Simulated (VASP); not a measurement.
# La3Y2F (P6/mmm) in VASP: further runs

The runs below take La3Y2F through relaxation of cell and atoms, single point, with PBE.

Everything below comes from runs of VASP 6.6.1. Logs are shortened: lines on timing, memory, paths and dates and some standing lists are left out, and cuts for length are marked.

## (1) The cell of the first run

Symmetry: P6/mmm, No. 191, hexagonal system. The conventional cell has a = 6.613 Å, b = 6.613 Å, c = 3.881 Å, α = 90.00°, β = 90.00°, γ = 120.00°. La (site symmetry mmm) has 4 Y at 2.72 Å and 4 La at 3.31 Å within 3.6 Å. Within 3.6 Å of Y (site symmetry -6m2) lie 6 La at 2.72 Å. Within 5.0 Å of F (site symmetry 6/mmm) lie 6 Y at 3.82 Å and 12 La at 3.83 Å and 2 F at 3.88 Å.

The cell was generated, and may not be a known phase.

## (2) Relaxation of cell and atoms, PBE

Contents of INCAR:

```
PREC = Accurate
ENCUT = 600
EDIFF = 1E-7
ISMEAR = 0
SIGMA = 0.1
LREAL = False
LASPH = True
NELM = 80
ALGO = Normal
ISIF = 3
LWAVE = False
LCHARG = False
GGA = PE
IBRION = 2
NSW = 90
EDIFFG = -0.04
```

Contents of KPOINTS:

```
Automatic mesh
0
Gamma
  3 3 4
```

Contents of POSCAR:

```
La3Y2F
1.0
    6.6127714300      0.0000000000      0.0000000000
   -3.3063857100      5.7268280500      0.0000000000
    0.0000000000      0.0000000000      3.8811543000
La Y F
3 2 1
Direct
    0.0000000000      0.5000000000      0.0000000000
    0.5000000000      0.5000000000      0.0000000000
    0.5000000000      0.0000000000      0.0000000000
    0.6666666700      0.3333333300      0.5000000000
    0.3333333300      0.6666666700      0.5000000000
    0.0000000000      0.0000000000      0.5000000000
```

Potentials or basis: VASP PAW PBE potentials, release 64 (La, Y_sv, F).

On the command line:

```bash
$ cat potpaw_PBE.64/La/POTCAR potpaw_PBE.64/Y_sv/POTCAR potpaw_PBE.64/F/POTCAR > POTCAR
$ mpirun -np 1 vasp_std > vasp.out
```

OUTCAR:

```text
PREC = Accurate
   ENCUT = 600
   EDIFF = 1E-7
   ISMEAR = 0
   LREAL = False
   LASPH = True
   NELM = 80
   ISIF = 3
   GGA = PE
   IBRION = 2
   NSW = 90
   EDIFFG = -0.04

 ion  position               nearest neighbor table
   1  0.000  0.500  0.000-   4 2.72   5 2.72   4 2.72   5 2.72   2 3.31   2 3.31   3 3.31   3 3.31

   2  0.500  0.500  0.000-   4 2.72   5 2.72   4 2.72   5 2.72   3 3.31   3 3.31   1 3.31   1 3.31

   3  0.500  0.000  0.000-   4 2.72   5 2.72   4 2.72   5 2.72   2 3.31   2 3.31   1 3.31   1 3.31

   4  0.667  0.333  0.500-   3 2.72   3 2.72   1 2.72   1 2.72   2 2.72   2 2.72   5 3.82   5 3.82
                             5 3.82
   5  0.333  0.667  0.500-   3 2.72   3 2.72   1 2.72   1 2.72   2 2.72   2 2.72   4 3.82   4 3.82
                             4 3.82
   6  0.000  0.000  0.500-

  LATTYP: Found a hexagonal cell.
 ALAT       =     6.6127714300
 C/A-ratio  =     0.5869179573

  Lattice vectors:

 A1 = (   6.6127714300,   0.0000000000,   0.0000000000)
 A2 = (  -3.3063857100,   5.7268280500,   0.0000000000)
 A3 = (   0.0000000000,   0.0000000000,   3.8811543000)

Analysis of symmetry for initial positions (statically):
=====================================================================
 Subroutine PRICEL returns:
 Original cell was already a primitive cell.

 Routine SETGRP: Setting up the symmetry group for a
 hexagonal supercell.

 Subroutine GETGRP returns: Found 24 space group operations
 (whereof 24 operations were pure point group operations)
 out of a pool of 24 trial point group operations.

The static configuration has the point symmetry D_6h.

Analysis of symmetry for dynamics (positions and initial velocities):
=====================================================================
 Subroutine PRICEL returns:
 Original cell was already a primitive cell.

 Routine SETGRP: Setting up the symmetry group for a
 hexagonal supercell.

 Subroutine GETGRP returns: Found 24 space group operations
 (whereof 24 operations were pure point group operations)
 out of a pool of 24 trial point group operations.

The dynamic configuration has the point symmetry D_6h.

 Subroutine INISYM returns: Found 24 space group operations
 (whereof 24 operations are pure point group operations),
 and found     1 'primitive' translations

----------------------------------------------------------------------------------------

                                     Primitive cell

  volume of cell :     146.9801

  direct lattice vectors                    reciprocal lattice vectors
     6.612771430  0.000000000  0.000000000     0.151222526  0.087308366  0.000000000
    -3.306385710  5.726828050  0.000000000     0.000000000  0.174616732  0.000000000
     0.000000000  0.000000000  3.881154300     0.000000000  0.000000000  0.257655306

  length of vectors
     6.612771430  6.612771429  3.881154300     0.174616732  0.174616732  0.257655306

  position of ions in fractional coordinates (direct lattice)
     0.000000000  0.500000000  0.000000000
     0.500000000  0.500000000  0.000000000
     0.500000000  0.000000000  0.000000000
     0.666666670  0.333333330  0.500000000
     0.333333330  0.666666670  0.500000000
     0.000000000  0.000000000  0.500000000

  ion indices of the primitive-cell ions
   primitive index   ion index
                 1           1
                 2           2
                 3           3
                 4           4
                 5           5
                 6           6

----------------------------------------------------------------------------------------

 KPOINTS: Automatic mesh

Automatic generation of k-mesh.
 Grid dimensions read from file:
 generate k-points for:    3    3    4

 Generating k-lattice:

  Cartesian coordinates                     Fractional coordinates (reciprocal lattice)
     0.050407509  0.029102789  0.000000000     0.333333333  0.000000000  0.000000000
     0.000000000  0.058205577  0.000000000     0.000000000  0.333333333  0.000000000
     0.000000000  0.000000000  0.064413827     0.000000000  0.000000000  0.250000000

  Length of vectors
     0.058205577  0.058205577  0.064413827

  Shift w.r.t. Gamma in fractional coordinates (k-lattice)
     0.000000000  0.000000000  0.000000000

 Subroutine IBZKPT returns following result:
 ===========================================

 Found      9 irreducible k-points:

 Following reciprocal coordinates:
            Coordinates               Weight
  0.000000  0.000000  0.000000      1.000000
  0.333333 -0.000000  0.000000      6.000000
  0.333333  0.333333  0.000000      2.000000
  0.000000  0.000000  0.250000      2.000000
  0.333333 -0.000000  0.250000     12.000000
  0.333333  0.333333  0.250000      4.000000
  0.000000  0.000000  0.500000      1.000000
  0.333333 -0.000000  0.500000      6.000000
  0.333333  0.333333  0.500000      2.000000
[... 23 lines left out ...]
   NFREE  =      1    steps in history (QN), initial steepest desc. (CG)
   ISIF   =      3    stress and relaxation
   ISYM   =      2    0-nonsym 1-usesym 2-fastsym
   POTIM  = 0.5000    time-step for ionic-motion
   TEBEG  =    0.0;   TEEND  =   0.0 temperature during run
   PSTRESS=    0.0 pullay stress
   NELECT =      62.0000    total number of electrons
   NUPDOWN=      -1.0000    fix difference up-down
   EMIN   =  10.00;   EMAX   =-10.00  energy-range for DOS
   EFERMI =   0.00;   METHOD = LEGACY
   ISMEAR =     0;   SIGMA  =   0.10  broadening in eV -4-tet -1-fermi 0-gaus
   EFERMI_NEDOS =   21; number of points for ismear=-14 and -15
   IALGO  =     38    algorithm
   IMIX   =      4    mixing-type and parameters
     AMIX     =   0.40;   BMIX     =  1.00
     AMIX_MAG =   1.60;   BMIX_MAG =  1.00
  volume/ion in A,a.u.               =      24.50       165.31
  Fermi-wavevector in a.u.,A,eV,Ry     =   1.227776  2.320161 20.509890  1.507434
  Thomas-Fermi vector in A             =   2.362727
   LORBIT       =      0    0 simple, 1 ext, 2 COOP (PROOUT), +10 PAW based schemes
   GGA     = PE    functional components
   LHFCALC =     F    Hartree Fock is set to
   AEXX    =    0.0000 exact exchange contribution
   IVDW    =     0    specifies the selected vdW correction
   LEPSILON=     F    determine dielectric tensor
   LRPA    =     F    only Hartree local field effects (RPA)
 conjugate gradient relaxation of ions
 non-spin polarized calculation
 Gauss-broadening in eV      SIGMA  =   0.10
  energy-cutoff  :      600.00
  volume of cell :      146.98
 maximum number of plane-waves:      4929
 NGX is ok and might be reduce to    54

--------------------------------------- Ionic step        1  -------------------------------------------

 number of electron      62.0000000 magnetization

 Free energy of the ion-electron system (eV)
  ---------------------------------------------------
  ext. energy  EPLUGINS =         0.00000000
  ---------------------------------------------------
  free energy    TOTEN  =       -21.13625380 eV

  energy without entropy =      -21.07199438  energy(sigma->0) =      -21.10412409

 E-fermi :   7.1453     XC(G=0): -10.0296

 val. band max:        7.1433608622   @ k =   0.3333  -0.0000   0.2500
 cond. band min:       7.1461845144   @ k =   0.3333  -0.0000   0.0000
 fundamental gap:      0.0028236521
 Fermi energy:         7.1452886382

 k-point     1 :       0.0000    0.0000    0.0000
  band No.  band energies     occupation
      1     -34.5737      2.00000
      2     -34.5126      2.00000
      3     -25.1556      2.00000
      4     -24.9775      2.00000
      5     -24.9775      2.00000
      6     -15.5948      2.00000
[... 462 lines left out ...]
  FREE ENERGIE OF THE ION-ELECTRON SYSTEM (eV)
  ---------------------------------------------------
  free  energy   TOTEN  =       -26.2753987980 eV

  energy  without entropy=      -26.2268436100  energy(sigma->0) =      -26.25112120

 E-fermi :   3.4224     XC(G=0):  -8.0132

 val. band max:        3.4076692131   @ k =   0.3333   0.3333   0.0000
 cond. band min:       3.4821587139   @ k =   0.3333  -0.0000   0.0000
 fundamental gap:      0.0744895008
 Fermi energy:         3.4224360150

 k-point     1 :       0.0000    0.0000    0.0000
  band No.  band energies     occupation
      1     -39.1909      2.00000
      2     -39.1874      2.00000
      3     -29.4734      2.00000
      4     -29.3746      2.00000
      5     -29.3746      2.00000
      6     -19.2729      2.00000
[... 349 lines left out ...]
     36       4.3242      0.00000
     37       4.3242      0.00000

[... ionic steps 4 to 9 ...]

--------------------------------------- Ionic step       10  -------------------------------------------

 number of electron      62.0000007 magnetization

------------------------ aborting loop because EDIFF is reached ----------------------------------------

  FORCE on cell =-STRESS in cart. coord.  units (eV):
  Direction    XX          YY          ZZ          XY          YZ          ZX
  --------------------------------------------------------------------------------------
  -------------------------------------------------------------------------------------
  Total        0.4870431      0.4870431      1.4481251      0.0000000      0.0000000      0.0000000
  in kB        3.6913428      3.6913428     10.9754681      0.0000000      0.0000000      0.0000000
  external PRESSURE =       6.1193845 kB  Pullay stress =       0.0000000 kB
[... 65 lines left out ...]
  energy  without entropy=      -26.6130106800  energy(sigma->0) =      -26.63047641

--------------------------------------- Ionic step       12  -------------------------------------------

 number of electron      62.0000010 magnetization

 Free energy of the ion-electron system (eV)
  ---------------------------------------------------
  ext. energy  EPLUGINS =         0.00000000
  ---------------------------------------------------
  free energy    TOTEN  =       -26.64894421 eV

  energy without entropy =      -26.61308729  energy(sigma->0) =      -26.63101575

 E-fermi :   4.3016     XC(G=0):  -8.6071

 val. band max:        4.2957643116   @ k =   0.0000   0.0000   0.2500
 cond. band min:       4.3224557534   @ k =   0.3333  -0.0000   0.5000
 fundamental gap:      0.0266914419
 Fermi energy:         4.3015795727

 k-point     1 :       0.0000    0.0000    0.0000
  band No.  band energies     occupation
      1     -38.4647      2.00000
      2     -38.4519      2.00000
      3     -28.5458      2.00000
      4     -28.2156      2.00000
      5     -28.2156      2.00000
      6     -18.5350      2.00000
[... 382 lines left out ...]
  FREE ENERGIE OF THE ION-ELECTRON SYSTEM (eV)
  ---------------------------------------------------
  free  energy   TOTEN  =       -26.6489442066 eV

  energy  without entropy=      -26.6130872884  energy(sigma->0) =      -26.63101575

 reached required accuracy - stopping structural energy minimisation
```

Wall time 44 min (1 thread of Intel Xeon Platinum 8259CL at 2.50GHz (Skylake/Cascade Lake), shared host); peak memory 0.36 GiB.

Results:

```yaml
Free_energy: -26.6489 eV
Relaxed_volume: 36.04 Å³/atom
Relaxed_cell: a = 6.695 Å, b = 6.695 Å, c = 5.572 Å, α = 90.00°, β = 90.00°, γ = 120.00°
Space_group_after_relaxing_to_0.1_Å: P6/mmm (No. 191)
Energy_gained_by_relaxing: 918.8 meV/atom
Ionic_steps: 12
Pressure_after_relaxing: 0.0 GPa
Band_gap_on_the_k_mesh: zero (bands 31 and 32 overlap by 0.69 eV)
```

The path:
| step | energy change (eV) | largest force (eV/Å) | pressure (GPa) | volume (Å³) |
| --- | --- | --- | --- | --- |
| 1 | 0.0000 | 0.0000 | 22.19 | 146.98 |
| 2 | -5.0582 | 0.0000 | 1.27 | 230.83 |
| 3 | -5.1391 | 0.0000 | -0.09 | 243.89 |
| 4 | -5.1410 | 0.0000 | -0.38 | 246.99 |
| 5 | -5.2173 | 0.0000 | -0.38 | 244.19 |
| 6 | -5.3959 | 0.0000 | -0.39 | 234.99 |
| 7 | -5.4554 | 0.0000 | -0.90 | 213.43 |
| 8 | -5.4961 | 0.0000 | -0.64 | 224.76 |
| 9 | -5.4979 | 0.0000 | -0.66 | 223.86 |
| 10 | -5.5021 | 0.0000 | 0.61 | 211.39 |
| 11 | -5.5117 | 0.0000 | 0.02 | 216.98 |
| 12 | -5.5127 | 0.0000 | 0.01 | 216.26 |

Final structure:
```xyz
6
Lattice="6.6946 0.0000 0.0000 -3.3473 5.7977 0.0000 0.0000 0.0000 5.5718" Properties=species:S:1:pos:R:3 pbc="T T T"
La    5.0209    2.8988    0.0000
La    1.6736    2.8988    0.0000
La    3.3473    0.0000    0.0000
Y     3.3473    1.9326    2.7859
Y     0.0000    3.8651    2.7859
F     6.6946    0.0000    2.7859
```

Caveat: the k points lie up to 0.36 Å⁻¹ apart in the final cell, too coarse for converged energies and pressures of a metal; the volume moved by over 15 % at a fixed basis, so the end points are rough; spin-orbit coupling is left out, which moves the levels of the heavy elements.

## (3) Single point, PBE

This run uses another cell than the first one, of 37.48 Å³/atom.

Contents of INCAR:

```
SYSTEM = La3Y2F
PREC = Accurate
ENCUT = 520
EDIFF = 1E-6
ISMEAR = 0
SIGMA = 0.1
LREAL = .False.
LASPH = .True.
NELM = 80
ALGO = Normal
ISIF = 2
LWAVE = .False.
LCHARG = .True.
GGA = PE
LELF = .True.
LVHAR = .True.
NBANDS = 40
```

Contents of KPOINTS:

```
Automatic mesh
0
Gamma
  6 6 6
  0 0 0
```

Contents of POSCAR:

```
La3Y2F
1.0
    6.5558528284      0.0000000000      0.0000000000
   -3.2779264142      5.6775350928      0.0000000000
    0.0000000000      0.0000000000      6.0411621840
La Y F
3 2 1
Direct
    0.0000000000      0.5000000000      0.0000000000
    0.5000000000      0.5000000000      0.0000000000
    0.5000000000      0.0000000000      0.0000000000
    0.6666666667      0.3333333333      0.5000000000
    0.3333333333      0.6666666667      0.5000000000
    0.0000000000      0.0000000000      0.5000000000
```

Potentials or basis: VASP PAW PBE potentials, release 64 (La, Y_sv, F).

On the command line:

```bash
$ cat potpaw_PBE.64/La/POTCAR potpaw_PBE.64/Y_sv/POTCAR potpaw_PBE.64/F/POTCAR > POTCAR
$ mpirun -np 1 vasp_std > vasp.out
```

It took 11 min on 1 thread of Intel Xeon Platinum 8259CL at 2.50GHz (Skylake/Cascade Lake), shared host; peak memory 0.5 GiB.

The run converged. Its results:

| Property | Result |
| --- | --- |
| Free energy | -27.1468 eV |
| Pressure | 0.0 GPa |
| Band gap on the k mesh | zero (bands 31 and 32 overlap by 0.42 eV) |

Levels at points of the mesh, in eV from the Fermi level:
| k point | band 28 | band 29 | band 30 | band 31 | band 32 | band 33 | band 34 | band 35 |
| --- | --- | --- | --- | --- | --- | --- | --- | --- |
| (0.00, 0.00, 0.00) | -0.60 | -0.41 | -0.41 | -0.26 | -0.26 | -0.05 | -0.05 | 0.60 |
| (0.50, 0.00, 0.00) | -0.70 | -0.08 | 0.09 | 0.15 | 0.20 | 0.29 | 0.35 | 0.47 |
| (0.00, 0.00, 0.50) | -0.75 | -0.75 | -0.62 | 0.10 | 0.10 | 0.22 | 0.22 | 0.42 |
| (0.50, 0.00, 0.50) | -0.39 | -0.31 | -0.26 | 0.06 | 0.08 | 0.18 | 0.39 | 0.49 |

Caveat: spin-orbit coupling is left out, which moves the levels of the heavy elements.

## (4) Relaxation of cell and atoms, PBE

This run uses another cell than the first one, of 36.12 Å³/atom.

Contents of INCAR:

```
ALGO     = Normal         # electronic algorithm
EDIFF    = 1E-6           # SCF threshold, eV
EDIFFG   = -0.01          # ionic threshold
ENCUT    = 600            # plane-wave cutoff, eV
GGA      = PE             # functional
IBRION   = 2              # ionic algorithm
ISIF     = 3              # what is computed and relaxed
ISMEAR   = 0              # smearing method
LASPH    = True           # aspherical terms in the spheres
LCHARG   = False          # write CHGCAR
LREAL    = False          # projectors in reciprocal space
LWAVE    = False          # write WAVECAR
NELM     = 60             # most SCF steps
NSW      = 100            # ionic steps
PREC     = Accurate       # precision mode
SIGMA    = 0.1            # smearing width, eV
```

Contents of KPOINTS:

```
k-points
0
Gamma
  6 6 6
```

POSCAR, as its differences from that of step 3:

```diff
@@ -2,5 +2,5 @@
 1.0
-    6.5558528284      0.0000000000      0.0000000000
-   -3.2779264142      5.6775350928      0.0000000000
-    0.0000000000      0.0000000000      6.0411621840
+    6.4090014562      0.0000000000      0.0000000000
+   -3.2045007281      5.5503580739      0.0000000000
+    0.0000000000      0.0000000000      6.0920065544
 La Y F
```

On the command line:

```bash
$ cat potpaw_PBE.64/La/POTCAR potpaw_PBE.64/Y_sv/POTCAR potpaw_PBE.64/F/POTCAR > POTCAR
$ mpirun -np 1 vasp_std > vasp.out
```

Run time: 62 min. Hardware: 1 thread of Intel Xeon Platinum 8259CL at 2.50GHz (Skylake/Cascade Lake), shared host; peak memory 0.58 GiB.

The run converged. Its results:

```yaml
Free_energy: -27.1478 eV
Relaxed_volume: 37.41 Å³/atom
Relaxed_cell: a = 6.549 Å, b = 6.549 Å, c = 6.045 Å, α = 90.00°, β = 90.00°, γ = 120.00°
Space_group_after_relaxing_to_0.1_Å: P6/mmm (No. 191)
Energy_gained_by_relaxing: 4.0 meV/atom
Ionic_steps: 6
Pressure_after_relaxing: 0.0 GPa
Band_gap_on_the_k_mesh: zero (bands 31 and 32 overlap by 0.41 eV)
```

The path:
| step | energy change (eV) | largest force (eV/Å) | pressure (GPa) | volume (Å³) |
| --- | --- | --- | --- | --- |
| 1 | 0.0000 | 0.0000 | 0.61 | 216.71 |
| 2 | -0.0159 | 0.0000 | 0.22 | 221.01 |
| 3 | -0.0207 | 0.0000 | -0.17 | 225.86 |
| 4 | -0.0208 | 0.0000 | -0.13 | 225.29 |
| 5 | -0.0234 | 0.0000 | -0.05 | 224.84 |
| 6 | -0.0242 | 0.0000 | 0.00 | 224.49 |

Final structure:
```cif
data_structure
_symmetry_space_group_name_H-M 'P 1'
_symmetry_Int_Tables_number 1
_cell_length_a 6.5486
_cell_length_b 6.5486
_cell_length_c 6.0446
_cell_angle_alpha 90.000
_cell_angle_beta 90.000
_cell_angle_gamma 120.000
_cell_volume 224.49
loop_
_atom_site_label
_atom_site_type_symbol
_atom_site_fract_x
_atom_site_fract_y
_atom_site_fract_z
_atom_site_occupancy
La1 La 0.00000 0.50000 0.00000 1
La2 La 0.50000 0.50000 0.00000 1
La3 La 0.50000 0.00000 0.00000 1
Y1 Y 0.66667 0.33333 0.50000 1
Y2 Y 0.33333 0.66667 0.50000 1
F1 F 0.00000 0.00000 0.50000 1
```

Levels at points of the mesh, in eV from the Fermi level:
```tsv
k point	band 27	band 28	band 29	band 30	band 31	band 32	band 33	band 34	band 35	band 36
(0.00, 0.00, 0.00)	-1.19	-0.60	-0.41	-0.41	-0.26	-0.26	-0.05	-0.05	0.60	0.96
(0.50, 0.00, 0.00)	-0.81	-0.70	-0.08	0.09	0.15	0.20	0.28	0.35	0.47	0.58
(0.00, 0.00, 0.50)	-1.49	-0.75	-0.75	-0.63	0.10	0.10	0.21	0.21	0.41	0.63
(0.50, 0.00, 0.50)	-0.94	-0.39	-0.31	-0.27	0.06	0.08	0.18	0.39	0.49	0.64
```

Caveat: spin-orbit coupling is left out, which moves the levels of the heavy elements.

## (5) The runs side by side

| task | cell | k mesh | cutoff (eV) | gap on the mesh (eV) | pressure (GPa) | relaxed volume (Å³/atom) |
| --- | --- | --- | --- | --- | --- | --- |
| relaxation of cell and atoms | relaxed from a = 6.613, b = 6.613, c = 3.881 Å, angles 90.0, 90.0, 120.0°, 6 atoms | 3 × 3 × 4 | 600 | none | 0.0 | 36.04 |
| single point | a = 6.556, b = 6.556, c = 6.041 Å, angles 90.0, 90.0, 120.0°, 6 atoms | 6 × 6 × 6 | 520 | none | 0.0 | - |
| relaxation of cell and atoms | relaxed from a = 6.409, b = 6.409, c = 6.092 Å, angles 90.0, 90.0, 120.0°, 6 atoms | 6 × 6 × 6 | 600 | none | 0.0 | 37.41 |

Alike in all rows: level PBE; potentials or basis VASP PAW PBE potentials, release 64 (La, Y_sv, F); no spin polarisation; smearing gaussian 0.1 eV.

Caveats: some runs use coarse meshes; spin-orbit coupling is left out, which moves the levels of the heavy elements; the volume moved by over 15 % at a fixed basis, so the end points are rough (at least some runs).

Total energies depend on the potentials used, so only differences within one code and one set of settings carry meaning.

The gap in the log of VASP goes by the Fermi energy; the results here count the filled bands.